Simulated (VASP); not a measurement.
# TiTe (Pm-3m) in VASP: notebook

TiTe is run at these levels: PBE, PBEsol; tasks: vibrations by perturbation theory.

Everything below comes from runs of VASP 6.6.1. Logs are shortened: lines on timing, memory, paths and dates and some standing lists are left out, and cuts for length are marked.

## (1) The cell of the first run

It takes space group Pm-3m (No. 221, cubic). The conventional cell has a = 3.631 Å, b = 3.631 Å, c = 3.631 Å, α = 90.00°, β = 90.00°, γ = 90.00°. Within 4.1 Å of Ti (site symmetry m-3m) lie 8 Te at 3.14 Å and 6 Ti at 3.63 Å. Within 4.1 Å of Te (site symmetry m-3m) lie 8 Ti at 3.14 Å and 6 Te at 3.63 Å.

## (2) Vibrations by perturbation theory, PBE

Contents of INCAR:

```
  PREC = Accurate
  ENCUT = 500
  EDIFF = 1E-8
  ISMEAR = -1
  SIGMA = 0.05
  LREAL = False
  LASPH = True
  NELM = 120
  ALGO = Normal
  ISIF = 2
  LWAVE = False
  LCHARG = False
  GGA = PE
  NBANDS = 16
  IBRION = 8
  NSW = 1
  GGA_COMPAT = False
```

Contents of KPOINTS:

```
regular mesh
0
Gamma
  7 7 7
```

Contents of POSCAR:

```
TiTe
1.0
    3.6310931200      0.0000000000      0.0000000000
    0.0000000000      3.6310931200      0.0000000000
    0.0000000000      0.0000000000      3.6310931200
Ti Te
1 1
Direct
    0.0000000000      0.0000000000      0.0000000000
    0.5000000000      0.5000000000      0.5000000000
```

Potentials or basis: VASP PAW PBE potentials, release 64 (Ti_sv, Te).

Started as:

```
> cat potpaw_PBE.64/Ti_sv/POTCAR potpaw_PBE.64/Te/POTCAR > POTCAR
> mpirun -np 1 vasp_std > vasp.out
```

OUTCAR:

```text
PREC = Accurate
   ENCUT = 500
   EDIFF = 1E-8
   ISMEAR = -1
   LREAL = False
   LASPH = True
   NELM = 120
   ISIF = 2
   GGA = PE
   IBRION = 8
   NSW = 1

 ion  position               nearest neighbor table
   1  0.000  0.000  0.000-   2 3.14   2 3.14   2 3.14   2 3.14   2 3.14   2 3.14   2 3.14   2 3.14

   2  0.500  0.500  0.500-   1 3.14   1 3.14   1 3.14   1 3.14   1 3.14   1 3.14   1 3.14   1 3.14

  LATTYP: Found a simple cubic cell.
 ALAT       =     3.6310931200

  Lattice vectors:

 A1 = (   3.6310931200,   0.0000000000,   0.0000000000)
 A2 = (   0.0000000000,   3.6310931200,   0.0000000000)
 A3 = (   0.0000000000,   0.0000000000,   3.6310931200)

Analysis of symmetry for initial positions (statically):
=====================================================================
 Subroutine PRICEL returns:
 Original cell was already a primitive cell.

 Routine SETGRP: Setting up the symmetry group for a
 simple cubic supercell.

 Subroutine GETGRP returns: Found 48 space group operations
 (whereof 48 operations were pure point group operations)
 out of a pool of 48 trial point group operations.

The static configuration has the point symmetry O_h .

Analysis of symmetry for dynamics (positions and initial velocities):
=====================================================================
 Subroutine PRICEL returns:
 Original cell was already a primitive cell.

 Routine SETGRP: Setting up the symmetry group for a
 simple cubic supercell.

 Subroutine GETGRP returns: Found 48 space group operations
 (whereof 48 operations were pure point group operations)
 out of a pool of 48 trial point group operations.

The dynamic configuration has the point symmetry O_h .

 Subroutine INISYM returns: Found 48 space group operations
 (whereof 48 operations are pure point group operations),
 and found     1 'primitive' translations

----------------------------------------------------------------------------------------

                                     Primitive cell

  volume of cell :      47.8754

  direct lattice vectors                    reciprocal lattice vectors
     3.631093120  0.000000000  0.000000000     0.275399161  0.000000000  0.000000000
     0.000000000  3.631093120  0.000000000     0.000000000  0.275399161  0.000000000
     0.000000000  0.000000000  3.631093120     0.000000000  0.000000000  0.275399161

  length of vectors
     3.631093120  3.631093120  3.631093120     0.275399161  0.275399161  0.275399161

  position of ions in fractional coordinates (direct lattice)
     0.000000000  0.000000000  0.000000000
     0.500000000  0.500000000  0.500000000

  ion indices of the primitive-cell ions
   primitive index   ion index
                 1           1
                 2           2

----------------------------------------------------------------------------------------

 KPOINTS: regular mesh

Automatic generation of k-mesh.
 Grid dimensions read from file:
 generate k-points for:    7    7    7

 Generating k-lattice:

  Cartesian coordinates                     Fractional coordinates (reciprocal lattice)
     0.039342737  0.000000000  0.000000000     0.142857143  0.000000000  0.000000000
     0.000000000  0.039342737  0.000000000     0.000000000  0.142857143  0.000000000
     0.000000000  0.000000000  0.039342737     0.000000000  0.000000000  0.142857143

[... 70 lines left out ...]
     AMIX     =   0.40;   BMIX     =  1.00
     AMIX_MAG =   1.60;   BMIX_MAG =  1.00
  volume/ion in A,a.u.               =      23.94       161.54
  Fermi-wavevector in a.u.,A,eV,Ry     =   1.181576  2.232855 18.995387  1.396122
  Thomas-Fermi vector in A             =   2.317847
   LORBIT       =      0    0 simple, 1 ext, 2 COOP (PROOUT), +10 PAW based schemes
   GGA     = PE    functional components
   LHFCALC =     F    Hartree Fock is set to
   AEXX    =    0.0000 exact exchange contribution
   IVDW    =     0    specifies the selected vdW correction
   LEPSILON=     F    determine dielectric tensor
   LRPA    =     F    only Hartree local field effects (RPA)
 non-spin polarized calculation
  energy-cutoff  :      500.00
  volume of cell :       47.88
 maximum number of plane-waves:      1235
 NGX is ok and might be reduce to    28
   NGX = 13   NGY = 13   NGZ = 13

--------------------------------------- Ionic step        1  -------------------------------------------

 number of electron      17.9999999 magnetization

 Free energy of the ion-electron system (eV)
  ---------------------------------------------------
  ext. energy  EPLUGINS =         0.00000000
  ---------------------------------------------------
  free energy    TOTEN  =       -11.53285019 eV

  energy without entropy =      -11.51694691  energy(sigma->0) =      -11.52489855

 E-fermi :   8.1597     XC(G=0): -10.4330

 val. band max:        8.1588377019   @ k =   0.4286   0.2857   0.2857
 cond. band min:       8.2372004364   @ k =   0.2857   0.2857   0.2857
 fundamental gap:      0.0783627346
 Fermi energy:         8.1596976850

 k-point     1 :       0.0000    0.0000    0.0000
  band No.  band energies     occupation
      1     -49.4848      2.00000
      2     -25.7171      2.00000
      3     -25.7171      2.00000
      4     -25.7171      2.00000
      5      -4.8293      2.00000
      6       7.0640      2.00000
[... 359 lines left out ...]
      5      -2.0997      2.00000
      6       3.6369      2.00000
[... 8 lines left out ...]
     15      11.1579      0.00000
     16      11.3270      0.00000

------------------------ aborting loop because EDIFF is reached ----------------------------------------

  FORCE on cell =-STRESS in cart. coord.  units (eV):
  Direction    XX          YY          ZZ          XY          YZ          ZX
  --------------------------------------------------------------------------------------
  -------------------------------------------------------------------------------------
  Total       -3.2996522     -3.2996522     -3.2996522      0.0000000      0.0000000     -0.0000000
  in kB     -110.4247920   -110.4247920   -110.4247920      0.0000000      0.0000000     -0.0000000
  external PRESSURE =    -110.4247920 kB  Pullay stress =       0.0000000 kB

 VOLUME and BASIS-vectors are now :
 -----------------------------------------------------------------------------
  energy-cutoff  :      500.00
  volume of cell :       47.88
      direct lattice vectors                 reciprocal lattice vectors
     3.631093120  0.000000000  0.000000000     0.275399161  0.000000000  0.000000000
     0.000000000  3.631093120  0.000000000     0.000000000  0.275399161  0.000000000
     0.000000000  0.000000000  3.631093120     0.000000000  0.000000000  0.275399161

 POSITION                                       TOTAL-FORCE (eV/Angst)
 -----------------------------------------------------------------------------------
      0.00000      0.00000      0.00000         0.000000      0.000000      0.000000
      1.81555      1.81555      1.81555         0.000000      0.000000      0.000000
 -----------------------------------------------------------------------------------
    total drift:                               -0.000000      0.000000     -0.000000

  FREE ENERGIE OF THE ION-ELECTRON SYSTEM (eV)
  ---------------------------------------------------
  free  energy   TOTEN  =       -11.5328501929 eV

  energy  without entropy=      -11.5169469136  energy(sigma->0) =      -11.52489855

[... ionic steps 2 to 3 ...]

--------------------------------------- Ionic step        4  -------------------------------------------

------------------------ aborting loop because EDIFF is reached ----------------------------------------

[... ionic steps 5 to 6 ...]

--------------------------------------- Ionic step        7  -------------------------------------------

 Free energy of the ion-electron system (eV)
  ---------------------------------------------------
  ---------------------------------------------------
  free energy    TOTEN  =        -0.04415870 eV

  energy without entropy =       -0.04415870

------------------------ aborting loop because EDIFF is reached ----------------------------------------

 INTERNAL STRAIN TENSOR  FOR ION    2  DIRECTION 1   (eV/Angst):
 -----------------------------------------------------------------------------
    -0.04794  0.00000 -0.00000
    -0.00000  0.02036 -0.00000
     0.00000 -0.00000  0.02036

 INTERNAL STRAIN TENSOR FOR ION    2 for displacements in x,y,z  (eV/Angst):
          X           Y           Z          XY          YZ          ZX
  --------------------------------------------------------------------------------
  x     0.00000     0.00000     0.00000     0.00000     0.00000     0.00000
  y     0.00000     0.00000     0.00000     0.00000     0.00000     0.00000
  z     0.00000     0.00000     0.00000     0.00000     0.00000     0.00000

 SECOND DERIVATIVES (NOT SYMMETRIZED)
 ------------------------------------
               1X          1Y          1Z          2X          2Y          2Z
  1X    -0.086864    0.000000   -0.000000    0.086864   -0.000000    0.000000
  1Y     0.000000   -0.086864   -0.000000   -0.000000    0.086864    0.000000
  1Z     0.000000   -0.000000   -0.086864    0.000000    0.000000    0.086864
  2X     0.086330    0.000000   -0.000000   -0.086330   -0.000000    0.000000
  2Y     0.000000    0.086330   -0.000000   -0.000000   -0.086330    0.000000
  2Z    -0.000000    0.000000    0.086330    0.000000   -0.000000   -0.086330

 Eigenvectors and eigenvalues of the dynamical matrix
 ----------------------------------------------------

   1 f  =    0.780222 THz     4.902281 2PiTHz   26.025416 cm-1     3.226739 meV
             X         Y         Z           dx          dy          dz
      0.000000  0.000000  0.000000     0.000000    0.853446   -0.000000
      1.815547  1.815547  1.815547     0.000000   -0.521182    0.000000
[... 21 lines left out ...]
   6 f/i=    0.001070 THz     0.006726 2PiTHz    0.035708 cm-1     0.004427 meV
             X         Y         Z           dx          dy          dz
      0.000000  0.000000  0.000000     0.516525    0.069517   -0.000000
      1.815547  1.815547  1.815547     0.845820    0.113836    0.000000

--------------------------------------------------------------------------------------------------------

 ELASTIC MODULI CONTR FROM IONIC RELAXATION (kBar)
 Direction    XX          YY          ZZ          XY          YZ          ZX
 --------------------------------------------------------------------------------
 XX           0.0000      0.0000      0.0000      0.0000      0.0000      0.0000
 YY           0.0000      0.0000      0.0000      0.0000      0.0000      0.0000
 ZZ           0.0000      0.0000      0.0000      0.0000      0.0000      0.0000
 XY           0.0000      0.0000      0.0000      0.0000      0.0000      0.0000
 YZ           0.0000      0.0000      0.0000      0.0000      0.0000      0.0000
 ZX           0.0000      0.0000      0.0000      0.0000      0.0000      0.0000
 --------------------------------------------------------------------------------
```

Wall time 2.6 min (1 thread of Intel Xeon 8481C, shared host); peak memory 0.23 GiB.

What came out:

* Highest phonon frequency at Γ, LO-TO splitting left out: 26 cm⁻¹

Phonon frequencies in cm⁻¹ (negative: imaginary):
| q point | frequencies |
| --- | --- |
| (0.000, 0.000, 0.000) | 0 0 0 26 26 26 |

Caveat: the cell stands under pressure or tension, which shifts response properties; spin-orbit coupling is left out, which moves the levels of the heavy elements.

(Continued in part 2 of 2.)
